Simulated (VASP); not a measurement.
# Al3W4O16 (a cell with a defect) in VASP: a series of runs

Al3W4O16 (a cell with a defect) is run at these levels: PBE; tasks: single point.

Program: VASP 6.6.1. These are calculated values, not measurements. Logs are shortened: lines on timing, memory, paths and dates and some standing lists are left out, and cuts for length are marked.

## 1. The cell of the first run

The cell holds a defect, 23 atoms: a = 5.371 Å, b = 5.371 Å, c = 9.105 Å, α = 88.06°, β = 88.06°, γ = 64.35°.

## 2. Single point, PBE

File INCAR:

```
  PREC = Accurate
  ENCUT = 520
  EDIFF = 1E-6
  ISMEAR = -1
  SIGMA = 0.05
  LREAL = F
  LASPH = T
  NELM = 120
  ALGO = Normal
  ISIF = 2
  LWAVE = F
  LCHARG = F
  GGA = PE
  NBANDS = 98
  GGA_COMPAT = F
```

File KPOINTS:

```
regular mesh
0
Gamma
  3 3 2
```

File POSCAR:

```
Al3W4O16
1.0
    4.5459190000      2.8596840000      0.0000000000
    4.5459190000     -2.8596840000      0.0000000000
    0.3638140000      0.0000000000     -9.0975940000
Al W O
3 4 16
Direct
    0.2420609214      0.2567999625      0.2487832497
    0.7447524853      0.7381241306      0.2435695636
    0.2172480235      0.2977471276      0.7464631858
    0.7404299158      0.2406019627     -0.0091790203
    0.2377449183      0.7637834596     -0.0062116423
    0.7361542421      0.2179144645      0.4824029298
    0.3365789058      0.7979005064      0.5560959304
    0.4057717544      0.9093134044      0.3646406951
    0.0846447241      0.5901114120      0.1441567957
    0.5835648150      0.0895903059      0.1547915856
    0.9055974030      0.4032446955      0.3485237965
    0.0927467553      0.0920372364      0.1102787176
    0.9025749869      0.8993382656      0.3913876570
    0.4144414549      0.4229402960      0.3900575251
    0.5799182490      0.6002446208      0.1048672869
    0.3450525192      0.9064173413      0.8312912183
    0.1540532738      0.6185689336      0.6387330540
    0.5524421577      0.1161883618      0.6317096586
    0.9042079212      0.3821502393      0.8605413695
    0.0717261102      0.1520195972      0.6054223787
    0.8699596227      0.8916371927      0.9054559920
    0.3842864399      0.3906759570      0.8948795693
    0.6747491642      0.5780605091      0.6071473403
```

Potentials or basis: VASP PAW PBE potentials, release 64 (Al, W_sv, O).

Command:

```console
$ cat potpaw_PBE.64/Al/POTCAR potpaw_PBE.64/W_sv/POTCAR potpaw_PBE.64/O/POTCAR > POTCAR
$ mpirun -np 1 vasp_std > vasp.out
```

OUTCAR:

```text
PREC = Accurate
   ENCUT = 520
   EDIFF = 1E-6
   ISMEAR = -1
   LREAL = F
   LASPH = T
   NELM = 120
   ISIF = 2
   GGA = PE

 ion  position               nearest neighbor table
   1  0.242  0.257  0.249-  11 1.85  10 1.85   9 1.86  12 1.94   8 1.97  14 2.04   2 2.80   2 2.92
                             6 3.39
   2  0.745  0.738  0.244-   9 1.86  11 1.87  10 1.87  15 1.91   8 1.96  13 2.02   1 2.80   1 2.92
                             6 3.41
   3  0.217  0.298  0.746-  19 1.83  22 1.84  17 1.86  20 1.88  18 1.92  16 2.04   7 3.06   7 3.43

   4  0.740  0.241  0.991-  19 1.79  21 1.88  22 1.95  10 2.01  12 2.04  15 2.05   5 2.79   5 2.94

   5  0.238  0.764  0.994-  16 1.83  12 1.93  15 1.96  21 1.98   9 1.98  22 2.04   4 2.79   4 2.94

   6  0.736  0.218  0.482-  13 1.77  14 1.81  18 1.86  11 1.98  20 2.05  23 2.17   7 3.00   7 3.11
                             1 3.39   2 3.41
   7  0.337  0.798  0.556-  23 1.75  17 1.78  20 1.87   8 1.90  14 2.44  18 2.57  16 2.60  13 2.66
                             6 3.00   3 3.06   6 3.11   3 3.43
   8  0.406  0.909  0.365-   7 1.90   2 1.96   1 1.97
   9  0.085  0.590  0.144-   1 1.86   2 1.86   5 1.98
  10  0.584  0.090  0.155-   1 1.85   2 1.87   4 2.01
  11  0.906  0.403  0.349-   1 1.85   2 1.87   6 1.98
  12  0.093  0.092  0.110-   5 1.93   1 1.94   4 2.04
  13  0.903  0.899  0.391-   6 1.77   2 2.02   7 2.66
  14  0.414  0.423  0.390-   6 1.81   1 2.04   7 2.44
  15  0.580  0.600  0.105-   2 1.91   5 1.96   4 2.05
  16  0.345  0.906  0.831-   5 1.83   3 2.04   7 2.60
  17  0.154  0.619  0.639-   7 1.78   3 1.86
  18  0.552  0.116  0.632-   6 1.86   3 1.92   7 2.57
  19  0.904  0.382  0.861-   4 1.79   3 1.83
  20  0.072  0.152  0.605-   7 1.87   3 1.88   6 2.05
  21  0.870  0.892  0.905-   4 1.88   5 1.98
  22  0.384  0.391  0.895-   3 1.84   4 1.95   5 2.04
  23  0.675  0.578  0.607-   7 1.75   6 2.17

  LATTYP: Found a base centered monoclinic cell.
 ALAT       =     9.0918380000
 B/A-ratio  =     0.6290662020
 C/A-ratio  =     1.0014328873
 COS(beta)  =    -0.0399581956

  Lattice vectors:

 A1 = (  -4.5459190000,  -2.8596840000,   0.0000000000)
 A2 = (  -4.5459190000,   2.8596840000,   0.0000000000)
 A3 = (   0.3638140000,   0.0000000000,  -9.0975940000)

Analysis of symmetry for initial positions (statically):
=====================================================================
 Subroutine PRICEL returns:
 Original cell was already a primitive cell.

 Routine SETGRP: Setting up the symmetry group for a
 base centered monoclinic supercell.

 Subroutine GETGRP returns: Found  1 space group operations
 (whereof  1 operations were pure point group operations)
 out of a pool of  4 trial point group operations.

The static configuration has the point symmetry C_1 .

Analysis of symmetry for dynamics (positions and initial velocities):
=====================================================================
 Subroutine PRICEL returns:
 Original cell was already a primitive cell.

 Routine SETGRP: Setting up the symmetry group for a
 base centered monoclinic supercell.

 Subroutine GETGRP returns: Found  1 space group operations
 (whereof  1 operations were pure point group operations)
 out of a pool of  4 trial point group operations.

The dynamic configuration has the point symmetry C_1 .

 Subroutine INISYM returns: Found  1 space group operations
 (whereof  1 operations are pure point group operations),
 and found     1 'primitive' translations

----------------------------------------------------------------------------------------

                                     Primitive cell

  volume of cell :     236.5355

  direct lattice vectors                    reciprocal lattice vectors
     4.545919000  2.859684000  0.000000000     0.109988761  0.174844493  0.004398465
     4.545919000 -2.859684000  0.000000000     0.109988761 -0.174844493  0.004398465
     0.363814000  0.000000000 -9.097594000     0.000000000  0.000000000 -0.109919172

  length of vectors
     5.370583966  5.370583966  9.104865579     0.206609465  0.206609465  0.109919172

  position of ions in fractional coordinates (direct lattice)
     0.242060921  0.256799962  0.248783250
     0.744752485  0.738124131  0.243569564
     0.217248023  0.297747128  0.746463186
     0.740429916  0.240601963  0.990820980
     0.237744918  0.763783460  0.993788358
     0.736154242  0.217914464  0.482402930
[... 15 lines left out ...]
     0.384286440  0.390675957  0.894879569
     0.674749164  0.578060509  0.607147340

  ion indices of the primitive-cell ions
   primitive index   ion index
                 1           1
                 2           2
                 3           3
                 4           4
                 5           5
                 6           6
[... 15 lines left out ...]
                22          22
                23          23

----------------------------------------------------------------------------------------

 KPOINTS: regular mesh

Automatic generation of k-mesh.
 Grid dimensions read from file:
 generate k-points for:    3    3    2

 Generating k-lattice:

  Cartesian coordinates                     Fractional coordinates (reciprocal lattice)
     0.036662920  0.058281498  0.001466155     0.333333333  0.000000000  0.000000000
     0.036662920 -0.058281498  0.001466155     0.000000000  0.333333333  0.000000000
     0.000000000  0.000000000 -0.054959586     0.000000000  0.000000000  0.500000000

  Length of vectors
     0.068869822  0.068869822  0.054959586

  Shift w.r.t. Gamma in fractional coordinates (k-lattice)
     0.000000000  0.000000000  0.000000000

 Subroutine IBZKPT returns following result:
 ===========================================

 Found     10 irreducible k-points:

 Following reciprocal coordinates:
            Coordinates               Weight
  0.000000  0.000000  0.000000      1.000000
  0.333333  0.000000  0.000000      2.000000
  0.000000 -0.333333 -0.000000      2.000000
  0.333333  0.333333  0.000000      2.000000
 -0.333333  0.333333  0.000000      2.000000
  0.000000  0.000000  0.500000      1.000000
  0.333333  0.000000  0.500000      2.000000
  0.000000 -0.333333  0.500000      2.000000
  0.333333  0.333333  0.500000      2.000000
 -0.333333  0.333333  0.500000      2.000000
   k-points           NKPTS =     10   k-points in BZ     NKDIM =     10   number of bands    NBANDS=     98
   number of dos      NEDOS =    301   number of ions     NIONS =     23
   total plane-waves  NPLWV = 112000
   dimension x,y,z NGX =    40 NGY =   40 NGZ =   70
   dimension x,y,z NGXF=    80 NGYF=   80 NGZF=  140
   ions per type =               3   4  16
   NGX,Y,Z   is equivalent  to a cutoff of  12.38, 12.38, 12.78 a.u.
   NGXF,Y,Z  is equivalent  to a cutoff of  24.76, 24.76, 25.56 a.u.
 SYSTEM =  unknown system
   PREC   = accura    normal or accurate (medium, high low for compatibility)
   ISTART =      0    job   : 0-new  1-cont  2-samecut
   ICHARG =      2    charge: 1-file 2-atom 10-const
   ISPIN  =      1    spin polarized calculation?
   LNONCOLLINEAR =      F non collinear calculations
   LSORBIT =      F    spin-orbit coupling
   LASPH  =      T    aspherical Exc in radial PAW
   ENCUT  =  520.0 eV  38.22 Ry    6.18 a.u.   9.99  9.99 16.93*2*pi/ulx,y,z
   NELM   =    120;   NELMIN=  2; NELMDL= -5     # of ELM steps
   EDIFF  = 0.1E-05   stopping-criterion for ELM
   LREAL  =      F    real-space projection
[... 7 lines left out ...]
   TEBEG  =    0.0;   TEEND  =   0.0 temperature during run
   PSTRESS=    0.0 pullay stress
   NELECT =     161.0000    total number of electrons
   NUPDOWN=      -1.0000    fix difference up-down
   EMIN   =  10.00;   EMAX   =-10.00  energy-range for DOS
   EFERMI =   0.00;   METHOD = LEGACY
   ISMEAR =    -1;   SIGMA  =   0.05  broadening in eV -4-tet -1-fermi 0-gaus
   EFERMI_NEDOS =   21; number of points for ismear=-14 and -15
   IALGO  =     38    algorithm
   IMIX   =      4    mixing-type and parameters
     AMIX     =   0.40;   BMIX     =  1.00
     AMIX_MAG =   1.60;   BMIX_MAG =  1.00
  volume/ion in A,a.u.               =      10.28        69.40
  Fermi-wavevector in a.u.,A,eV,Ry     =   1.440074  2.721345 28.215926  2.073812
  Thomas-Fermi vector in A             =   2.558858
   LORBIT       =      0    0 simple, 1 ext, 2 COOP (PROOUT), +10 PAW based schemes
   GGA     = PE    functional components
   LHFCALC =     F    Hartree Fock is set to
   AEXX    =    0.0000 exact exchange contribution
   IVDW    =     0    specifies the selected vdW correction
   LEPSILON=     F    determine dielectric tensor
   LRPA    =     F    only Hartree local field effects (RPA)
 non-spin polarized calculation
  energy-cutoff  :      520.00
  volume of cell :      236.54
 maximum number of plane-waves:      6419
   NGX = 19   NGY = 19   NGZ = 33

 number of electron     160.9999992 magnetization

 Free energy of the ion-electron system (eV)
  ---------------------------------------------------
  ext. energy  EPLUGINS =         0.00000000
  ---------------------------------------------------
  free energy    TOTEN  =      -193.58499342 eV

  energy without entropy =     -193.54605064  energy(sigma->0) =     -193.56552203

 E-fermi :   6.6868     XC(G=0): -11.4394

 val. band max:        6.0090130589   @ k =   0.3333   0.3333   0.5000
 cond. band min:       6.7396521168   @ k =   0.3333   0.0000   0.0000
 fundamental gap:      0.7306390579
 Fermi energy:         6.6868430460

 k-point     1 :       0.0000    0.0000    0.0000
  band No.  band energies     occupation
      1     -70.2011      2.00000
      2     -70.0354      2.00000
      3     -69.6421      2.00000
      4     -69.5833      2.00000
      5     -34.7838      2.00000
      6     -34.5122      2.00000
[... 84 lines left out ...]
     91       9.1079      0.00000
     92       9.3296      0.00000

 k-point     2 :       0.3333    0.0000    0.0000
  band No.  band energies     occupation
      1     -70.2008      2.00000
      2     -70.0357      2.00000
      3     -69.6373      2.00000
      4     -69.5882      2.00000
      5     -34.7329      2.00000
      6     -34.5439      2.00000
[... 844 lines left out ...]
     91       8.9913      0.00000
     92       9.3251      0.00000
 [bands above 92 left out]

------------------------ aborting loop because EDIFF is reached ----------------------------------------

  FORCE on cell =-STRESS in cart. coord.  units (eV):
  Direction    XX          YY          ZZ          XY          YZ          ZX
  --------------------------------------------------------------------------------------
  -------------------------------------------------------------------------------------
  Total       10.8622996     28.8286758      9.6801807      0.2417617      0.6812501      0.1622572
  in kB       73.5759831    195.2715575     65.5688794      1.6375770      4.6144597      1.0990523
  external PRESSURE =     111.4721400 kB  Pullay stress =       0.0000000 kB

 VOLUME and BASIS-vectors are now :
 -----------------------------------------------------------------------------
  energy-cutoff  :      520.00
  volume of cell :      236.54
      direct lattice vectors                 reciprocal lattice vectors
     4.545919000  2.859684000  0.000000000     0.109988761  0.174844493  0.004398465
     4.545919000 -2.859684000  0.000000000     0.109988761 -0.174844493  0.004398465
     0.363814000  0.000000000 -9.097594000     0.000000000  0.000000000 -0.109919172

 POSITION                                       TOTAL-FORCE (eV/Angst)
 -----------------------------------------------------------------------------------
      2.35829     -0.04215     -2.26333         0.052905     -0.004460     -0.032832
      6.82965      0.01895     -2.21590         0.035906     -0.017584     -0.005393
      2.61270     -0.23020     -6.79102        -0.045379      0.483845     -0.104283
      4.82017      1.42935     -9.01409         0.058954     -0.076555     -0.264740
      4.91442     -1.50430     -9.04108        -0.126707      0.065205     -0.072682
      4.51262      1.48200     -4.38871         0.370170     -0.091370     -0.252915
[... 15 lines left out ...]
      3.84849     -0.01827     -8.14125        -0.030668     -0.035043      0.078295
      5.91606      0.27650     -5.52358        -0.130043      0.309081     -0.030070
 -----------------------------------------------------------------------------------
    total drift:                               -0.000456     -0.000872     -0.000460

  FREE ENERGIE OF THE ION-ELECTRON SYSTEM (eV)
  ---------------------------------------------------
  free  energy   TOTEN  =      -193.5849934205 eV

  energy  without entropy=     -193.5460506434  energy(sigma->0) =     -193.56552203
```

It took 6.3 min on 1 thread of Oxide Virtual Turin-like, shared host; peak memory 0.39 GiB.

Results:

```
Free energy            : -193.5850 eV
Pressure               : 11.1 GPa
Largest force          : 0.691 eV/Å
Band gap on the k mesh : zero (an odd number of electrons rules out a gap without spin polarisation)
```

Forces on the atoms (eV/Å):
```
Al   0.053 -0.004 -0.033
Al   0.036 -0.018 -0.005
Al  -0.045  0.484 -0.104
W    0.059 -0.077 -0.265
W   -0.127  0.065 -0.073
W    0.370 -0.091 -0.253
W   -0.326 -0.154  0.363
O    0.158 -0.071  0.339
O    0.000  0.000 -0.104
O    0.064 -0.013 -0.122
O    0.073 -0.015  0.095
O    0.222 -0.032 -0.128
O   -0.159  0.331  0.162
O   -0.020 -0.404  0.058
O    0.209  0.029 -0.081
O    0.243 -0.159  0.250
O   -0.619 -0.035 -0.304
O   -0.202 -0.053 -0.184
O    0.302  0.075  0.304
O    0.057 -0.190 -0.064
O   -0.188  0.059  0.101
O   -0.031 -0.035  0.078
O   -0.130  0.309 -0.030
```

Stress tensor (GPa, compression positive):
```
 7.36  0.16  0.11
 0.16 19.53  0.46
 0.11  0.46  6.56
```

Caveat: the k points lie up to 0.43 Å⁻¹ apart, too coarse for converged energies and pressures of a metal; spin-orbit coupling is left out, which moves the levels of the heavy elements; an odd number of electrons without spin polarisation forces a metal; a magnetic or distorted state may lie lower.

## 3. Single point, PBE

File INCAR:

```
SYSTEM = Al3W4O16
ALGO     = Normal         ! electronic algorithm
EDIFF    = 1E-6           ! SCF threshold, eV
ENCUT    = 520            ! plane-wave cutoff, eV
GGA      = PE             ! functional
GGA_COMPAT= .False.      
ISIF     = 2              ! what is computed and relaxed
ISMEAR   = -1             ! smearing method
LASPH    = .True.         ! aspherical terms in the spheres
LCHARG   = .False.        ! write CHGCAR
LREAL    = .False.        ! projectors in reciprocal space
LWAVE    = .False.        ! write WAVECAR
NBANDS   = 98             ! bands
NELM     = 120            ! most SCF steps
PREC     = Accurate       ! precision mode
SIGMA    = 0.05           ! smearing width, eV
```

File KPOINTS:

```
k-points
0
Gamma
  3 3 2
  0 0 0
```

File POSCAR:

```
Al3W4O16
1.0
    4.5459190000      2.8596840000      0.0000000000
    4.5459190000     -2.8596840000      0.0000000000
    0.3638140000      0.0000000000     -9.0975940000
Al W O
3 4 16
Direct
    0.2337289721      0.2541592014      0.2450727082
    0.7395420128      0.7323065980      0.2433728082
    0.1200180299      0.4063150473      0.7336921168
    0.7146752346      0.2327093950     -0.0130582877
    0.2351147894      0.7628409297     -0.0037378014
    0.7345128821      0.2158195579      0.4743239806
    0.3902287688      0.8431344045      0.5855984560
    0.4070917979      0.8922541445      0.3815454943
    0.0735127830      0.5839719806      0.1399190819
    0.5671105914      0.0720331632      0.1477025684
    0.9049499829      0.4033753334      0.3510834843
    0.0744284466      0.0876827083      0.1125157926
    0.8875713931      0.9022960969      0.3835788891
    0.4265153503      0.3788929556      0.3734465398
    0.5684916318      0.5883060589      0.1105328508
    0.3580873892      0.8775944397      0.8327098351
    0.1973916705      0.6450449777      0.6235005651
    0.5517028336      0.1228869224      0.6322313350
    0.8821959723      0.3897635917      0.8701997473
    0.0661769363      0.1719225361      0.6122498982
    0.8689184395      0.8888367242      0.8974624500
    0.3629612014      0.3881881146      0.8884513862
    0.7309386479      0.5962961490      0.6212188629
```

Potentials or basis: VASP PAW PBE potentials, release 64 (Al, W_sv, O).

Command:

```console
$ cat potpaw_PBE.64/Al/POTCAR potpaw_PBE.64/W_sv/POTCAR potpaw_PBE.64/O/POTCAR > POTCAR
$ mpirun -np 1 vasp_std > vasp.out
```

Run time: 7.7 min. Hardware: 1 thread of Oxide Virtual Turin-like, shared host; peak memory 0.39 GiB.

The run converged. Its results:

- Free energy: -193.1883 eV
- Pressure: 11.8 GPa
- Largest force: 0.547 eV/Å
- Band gap on the k mesh: zero (an odd number of electrons rules out a gap without spin polarisation)

Forces in eV/Å, atoms in the order of the input:
```
Al   0.008  0.007  0.000
Al   0.010 -0.009  0.003
Al   0.042 -0.063  0.012
W   -0.077 -0.104 -0.254
W   -0.169  0.065 -0.119
W    0.425 -0.088 -0.332
W    0.145 -0.099 -0.106
O    0.042 -0.006  0.267
O   -0.065 -0.003 -0.071
O   -0.080  0.007 -0.072
O    0.085 -0.006  0.098
O    0.120 -0.094 -0.138
O   -0.232  0.357  0.238
O   -0.178 -0.287  0.208
O    0.106  0.074 -0.119
O    0.188 -0.006  0.261
O   -0.323  0.039 -0.085
O   -0.105 -0.053 -0.173
O    0.241  0.038  0.221
O    0.007 -0.208 -0.041
O   -0.184  0.112  0.164
O   -0.111 -0.072  0.108
O    0.103  0.399 -0.068
```

Stress tensor (GPa, compression positive):
```
 9.97 -3.30  1.81
-3.30 20.49  2.07
 1.81  2.07  5.05
```

Levels at points of the mesh, in eV from the Fermi level:
| k point | band 76 | band 77 | band 78 | band 79 | band 80 | band 81 | band 82 | band 83 | band 84 | band 85 |
| --- | --- | --- | --- | --- | --- | --- | --- | --- | --- | --- |
| (0.00, 0.00, 0.00) | -2.61 | -2.55 | -2.47 | -2.42 | -1.93 | -0.80 | 0.99 | 1.04 | 1.17 | 1.30 |
| (0.00, 0.00, 0.50) | -2.66 | -2.61 | -2.48 | -2.27 | -2.04 | -0.79 | 1.03 | 1.05 | 1.19 | 1.29 |

Caveat: the k points lie up to 0.43 Å⁻¹ apart, too coarse for converged energies and pressures of a metal; spin-orbit coupling is left out, which moves the levels of the heavy elements; an odd number of electrons without spin polarisation forces a metal; a magnetic or distorted state may lie lower.

The gap in the log of VASP goes by the Fermi energy; the results here count the filled bands.